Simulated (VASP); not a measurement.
# WSe2 (v_r2.a) in VASP: single point with PBEsol+D4

Aim: the single point of WSe2 (v_r2.a) with PBEsol+D4.

All numbers are computed with VASP 6.6.1; they aren't measurements. Logs are shortened: lines on timing, memory, paths and dates and some standing lists are left out, and cuts for length are marked.

### Step 1. The cell of the first run

The cell holds a slab with vacuum, 3 atoms: a = 3.303 Å, b = 3.303 Å, c = 21.560 Å, α = 90.00°, β = 90.00°, γ = 120.00°.

### Step 2. Single point, PBEsol+D4

INCAR

```
PREC = Accurate
ENCUT = 400
EDIFF = 1E-6
ISMEAR = 0
SIGMA = 0.04
LREAL = F
LASPH = T
NELM = 120
ALGO = Normal
ISIF = 2
LWAVE = F
LCHARG = F
LDIPOL = T
IDIPOL = 3
DIPOL = 0.5 0.5 0.419
GGA = PS
IVDW = 13
NBANDS = 20
GGA_COMPAT = F
NELMDL = -8
```

KPOINTS

```
Automatic mesh
0
Gamma
  12 12 1
```

POSCAR

```
WSe2
1.0
    3.3030855975      0.0000000000      0.0000000000
   -1.6515427988      2.8605560383      0.0000000000
    0.0000000000      0.0000000000     21.5600000000
Se W
2 1
Direct
    0.6666666667      0.3333333333      0.3426220988
    0.6666666667      0.3333333333      0.4963755098
    0.3333333333      0.6666666667      0.4194943892
```

Potentials or basis: VASP PAW PBE potentials, release 64 (Se, W_sv).

Started as:

```bash
> cat potpaw_PBE.64/Se/POTCAR potpaw_PBE.64/W_sv/POTCAR > POTCAR
> mpirun -np 1 vasp_std > vasp.out
```

OUTCAR:

```text
PREC = Accurate
   ENCUT = 400
   EDIFF = 1E-6
   ISMEAR = 0
   LREAL = F
   LASPH = T
   NELM = 120
   ISIF = 2
   GGA = PS
   IVDW = 13
   NELMDL = -8

 ion  position               nearest neighbor table
   1  0.667  0.333  0.343-   3 2.53   3 2.53   3 2.53
   2  0.667  0.333  0.496-   3 2.53   3 2.53   3 2.53
   3  0.333  0.667  0.419-   1 2.53   1 2.53   1 2.53   2 2.53   2 2.53   2 2.53

  LATTYP: Found a hexagonal cell.
 ALAT       =     3.3030855975
 C/A-ratio  =     6.5272301803

  Lattice vectors:

 A1 = (   3.3030855975,   0.0000000000,   0.0000000000)
 A2 = (  -1.6515427988,   2.8605560383,   0.0000000000)
 A3 = (   0.0000000000,   0.0000000000,  21.5600000000)

Analysis of symmetry for initial positions (statically):
=====================================================================
 Subroutine PRICEL returns:
 Original cell was already a primitive cell.

 Routine SETGRP: Setting up the symmetry group for a
 hexagonal supercell.

 Subroutine GETGRP returns: Found 12 space group operations
 (whereof  6 operations were pure point group operations)
 out of a pool of 24 trial point group operations.

The static configuration has the point symmetry C_3v.
 The point group associated with its full space group is D_3h.

Analysis of symmetry for dynamics (positions and initial velocities):
=====================================================================
 Subroutine PRICEL returns:
 Original cell was already a primitive cell.

 Routine SETGRP: Setting up the symmetry group for a
 hexagonal supercell.

 Subroutine GETGRP returns: Found 12 space group operations
 (whereof  6 operations were pure point group operations)
 out of a pool of 24 trial point group operations.

The dynamic configuration has the point symmetry C_3v.
 The point group associated with its full space group is D_3h.

 Subroutine INISYM returns: Found 12 space group operations
 (whereof  6 operations are pure point group operations),
 and found     1 'primitive' translations

----------------------------------------------------------------------------------------

                                     Primitive cell

  volume of cell :     203.7131

  direct lattice vectors                    reciprocal lattice vectors
     3.303085597  0.000000000  0.000000000     0.302747225  0.174791192  0.000000000
    -1.651542799  2.860556038  0.000000000     0.000000000  0.349582384  0.000000000
     0.000000000  0.000000000 21.560000000     0.000000000  0.000000000  0.046382189

  length of vectors
     3.303085597  3.303085598 21.560000000     0.349582384  0.349582384  0.046382189

  position of ions in fractional coordinates (direct lattice)
     0.666666667  0.333333333  0.342622099
     0.666666667  0.333333333  0.496375510
     0.333333333  0.666666667  0.419494389

  ion indices of the primitive-cell ions
   primitive index   ion index
                 1           1
                 2           2
                 3           3

----------------------------------------------------------------------------------------

 KPOINTS: Automatic mesh

Automatic generation of k-mesh.
 Grid dimensions read from file:
 generate k-points for:   12   12    1

 Generating k-lattice:

  Cartesian coordinates                     Fractional coordinates (reciprocal lattice)
     0.025228935  0.014565933  0.000000000     0.083333333  0.000000000  0.000000000
     0.000000000  0.029131865  0.000000000     0.000000000  0.083333333  0.000000000
     0.000000000  0.000000000  0.046382189     0.000000000  0.000000000  1.000000000

  Length of vectors
     0.029131865  0.029131865  0.046382189

  Shift w.r.t. Gamma in fractional coordinates (k-lattice)
     0.000000000  0.000000000  0.000000000

 Subroutine IBZKPT returns following result:
 ===========================================

 Found     19 irreducible k-points:

 Following reciprocal coordinates:
            Coordinates               Weight
  0.000000  0.000000  0.000000      1.000000
  0.083333  0.000000  0.000000      6.000000
  0.166667  0.000000  0.000000      6.000000
  0.250000 -0.000000  0.000000      6.000000
  0.333333  0.000000  0.000000      6.000000
  0.416667 -0.000000  0.000000      6.000000
[... 11 lines left out ...]
  0.333333  0.250000  0.000000     12.000000
  0.333333  0.333333  0.000000      2.000000
   k-points           NKPTS =     19   k-points in BZ     NKDIM =     19   number of bands    NBANDS=     20
   number of dos      NEDOS =    301   number of ions     NIONS =      3
   total plane-waves  NPLWV =  82944
   dimension x,y,z NGX =    24 NGY =   24 NGZ =  144
   dimension x,y,z NGXF=    48 NGYF=   48 NGZF=  288
   ions per type =               2   1
   NGX,Y,Z   is equivalent  to a cutoff of  12.08, 12.08, 11.10 a.u.
   NGXF,Y,Z  is equivalent  to a cutoff of  24.16, 24.16, 22.21 a.u.
 SYSTEM =  unknown system
   PREC   = accura    normal or accurate (medium, high low for compatibility)
   ISTART =      0    job   : 0-new  1-cont  2-samecut
   ICHARG =      2    charge: 1-file 2-atom 10-const
   ISPIN  =      1    spin polarized calculation?
   LNONCOLLINEAR =      F non collinear calculations
   LSORBIT =      F    spin-orbit coupling
   LASPH  =      T    aspherical Exc in radial PAW
   ENCUT  =  400.0 eV  29.40 Ry    5.42 a.u.   5.39  5.39 35.16*2*pi/ulx,y,z
   NELM   =    120;   NELMIN=  2; NELMDL= -8     # of ELM steps
   EDIFF  = 0.1E-05   stopping-criterion for ELM
   LREAL  =      F    real-space projection
[... 7 lines left out ...]
   TEBEG  =    0.0;   TEEND  =   0.0 temperature during run
   PSTRESS=    0.0 pullay stress
   NELECT =      26.0000    total number of electrons
   NUPDOWN=      -1.0000    fix difference up-down
   EMIN   =  10.00;   EMAX   =-10.00  energy-range for DOS
   EFERMI =   0.00;   METHOD = LEGACY
   ISMEAR =     0;   SIGMA  =   0.04  broadening in eV -4-tet -1-fermi 0-gaus
   EFERMI_NEDOS =   21; number of points for ismear=-14 and -15
   IALGO  =     38    algorithm
   IMIX   =      4    mixing-type and parameters
     AMIX     =   0.40;   BMIX     =  1.00
     AMIX_MAG =   1.60;   BMIX_MAG =  1.00
  volume/ion in A,a.u.               =      67.90       458.24
  Fermi-wavevector in a.u.,A,eV,Ry     =   0.824251  1.557609  9.243663  0.679390
  Thomas-Fermi vector in A             =   1.935903
   LORBIT       =      0    0 simple, 1 ext, 2 COOP (PROOUT), +10 PAW based schemes
   GGA     = PS    functional components
   LHFCALC =     F    Hartree Fock is set to
   AEXX    =    0.0000 exact exchange contribution
   IVDW    =    13    specifies the selected vdW correction
   LEPSILON=     F    determine dielectric tensor
   LRPA    =     F    only Hartree local field effects (RPA)
 non-spin polarized calculation
 Gauss-broadening in eV      SIGMA  =   0.04
  energy-cutoff  :      400.00
  volume of cell :      203.71
 maximum number of plane-waves:      3755
 NGX is ok and might be reduce to    24
   NGX = 11   NGY = 11   NGZ = 71

 dipolmoment           0.000000      0.000000      0.000045 electrons x Angstroem

 number of electron      25.9999994 magnetization

 dipolmoment           0.000000      0.000000     -0.001356 electrons x Angstroem

 Free energy of the ion-electron system (eV)
  ---------------------------------------------------
  ext. energy  EPLUGINS =         0.00000000
  ---------------------------------------------------
  free energy    TOTEN  =       -23.22638969 eV

  energy without entropy =      -23.22638969  energy(sigma->0) =      -23.22638969

 E-fermi :  -1.7048     XC(G=0):  -3.7235

 val. band max:       -1.9043742248   @ k =   0.3333   0.3333   0.0000
 cond. band min:      -0.3535295705   @ k =   0.3333   0.3333   0.0000
 fundamental gap:      1.5508446543
 Fermi energy:        -1.7047793329

 k-point     1 :       0.0000    0.0000    0.0000
  band No.  band energies     occupation
      1     -75.8739      2.00000
      2     -40.1163      2.00000
      3     -39.9999      2.00000
      4     -39.9999      2.00000
      5     -16.7150      2.00000
      6     -15.3893      2.00000
[... 12 lines left out ...]
     19       3.0234      0.00000
     20       3.2792      0.00000

 k-point     2 :       0.0833    0.0000    0.0000
  band No.  band energies     occupation
      1     -75.8732      2.00000
      2     -40.1134      2.00000
      3     -40.0153      2.00000
      4     -40.0035      2.00000
      5     -16.6107      2.00000
      6     -15.3387      2.00000
[... 12 lines left out ...]
     19       3.1610      0.00000
     20       3.5351      0.00000

 k-point     3 :       0.1667    0.0000    0.0000
  band No.  band energies     occupation
      1     -75.8714      2.00000
      2     -40.1053      2.00000
      3     -40.0571      2.00000
      4     -40.0133      2.00000
      5     -16.3119      2.00000
      6     -15.1943      2.00000
[... 12 lines left out ...]
     19       3.5472      0.00000
     20       4.0300      0.00000

 k-point     4 :       0.2500   -0.0000    0.0000
  band No.  band energies     occupation
      1     -75.8689      2.00000
      2     -40.1136      2.00000
      3     -40.0943      2.00000
      4     -40.0266      2.00000
      5     -15.8629      2.00000
      6     -14.9797      2.00000
[... 314 lines left out ...]
 k-point    18 :       0.3333    0.2500    0.0000
  band No.  band energies     occupation
      1     -75.8631      2.00000
      2     -40.1864      2.00000
      3     -40.1181      2.00000
      4     -40.0681      2.00000
      5     -14.5219      2.00000
      6     -14.3430      2.00000
[... 12 lines left out ...]
     19       5.2100      0.00000
     20       6.5665      0.00000

 k-point    19 :       0.3333    0.3333    0.0000
  band No.  band energies     occupation
      1     -75.8628      2.00000
      2     -40.1694      2.00000
      3     -40.1446      2.00000
      4     -40.0667      2.00000
      5     -14.4343      2.00000
      6     -14.2975      2.00000
[... 12 lines left out ...]
     19       4.5359      0.00000
     20       6.8195      0.00000

------------------------ aborting loop because EDIFF is reached ----------------------------------------

 vacuum level on the upper side and lower side of the slab       (xc-potential included)        -0.194        -0.171

  DFT-D4 for vdW energy calculation

  Edisp (eV):   -0.56635

  FORCE on cell =-STRESS in cart. coord.  units (eV):
  Direction    XX          YY          ZZ          XY          YZ          ZX
  --------------------------------------------------------------------------------------
  -------------------------------------------------------------------------------------
  Total      -1.27323    -1.27323     0.19252     0.00000     0.00000     0.00000
  in kB     -10.01381   -10.01381     1.51418     0.00000     0.00000     0.00000
  external pressure =       -6.17 kB  Pullay stress =        0.00 kB

 VOLUME and BASIS-vectors are now :
 -----------------------------------------------------------------------------
  energy-cutoff  :      400.00
  volume of cell :      203.71
      direct lattice vectors                 reciprocal lattice vectors
     3.303085597  0.000000000  0.000000000     0.302747225  0.174791192  0.000000000
    -1.651542799  2.860556038  0.000000000     0.000000000  0.349582384  0.000000000
     0.000000000  0.000000000 21.560000000     0.000000000  0.000000000  0.046382189

 POSITION                                       TOTAL-FORCE (eV/Angst)
 -----------------------------------------------------------------------------------
      1.65154      0.95352      7.38693         0.000000     -0.000000     -0.065544
      1.65154      0.95352     10.70186         0.000000      0.000000      0.065544
     -0.00000      1.90704      9.04430        -0.000000     -0.000000     -0.000000
 -----------------------------------------------------------------------------------
    total drift:                                0.000000     -0.000000     -0.152431

  FREE ENERGIE OF THE ION-ELECTRON SYSTEM (eV)
  ---------------------------------------------------
  free  energy   TOTEN  =       -23.7927414911 eV

  energy  without entropy=      -23.7927414911  energy(sigma->0) =      -23.79274149

 vacuum level on the upper side and lower side of the slab         3.132         3.156
```

Wall time 2.1 min (1 thread of Intel Xeon 8259CL, shared host); peak memory 0.28 GiB.

What came out:

```
Free energy                : -23.7927 eV
Largest force              : 0.066 eV/Å
Band gap on the k mesh     : 1.55 eV, direct
Dispersion energy per atom : -0.189 eV
```

Forces in eV/Å, atoms in the order of the input:
```
Se   0.000  0.000 -0.066
Se   0.000  0.000  0.066
W    0.000  0.000  0.000
```

Levels at points of the mesh, in eV from the valence-band top:
```csv
k point,band 11,band 12,band 13,band 14,band 15,band 16
"(0.00, 0.00, 0.00)",-1.27,-1.27,-0.28,2.99,2.99,3.21
"(0.50, 0.00, 0.00)",-2.07,-0.98,-0.94,2.40,2.79,3.76
```

Caveat: the PAW data sets were made with another functional, which shifts forces and pressure a little; spin-orbit coupling is left out, which moves the levels of the heavy elements.
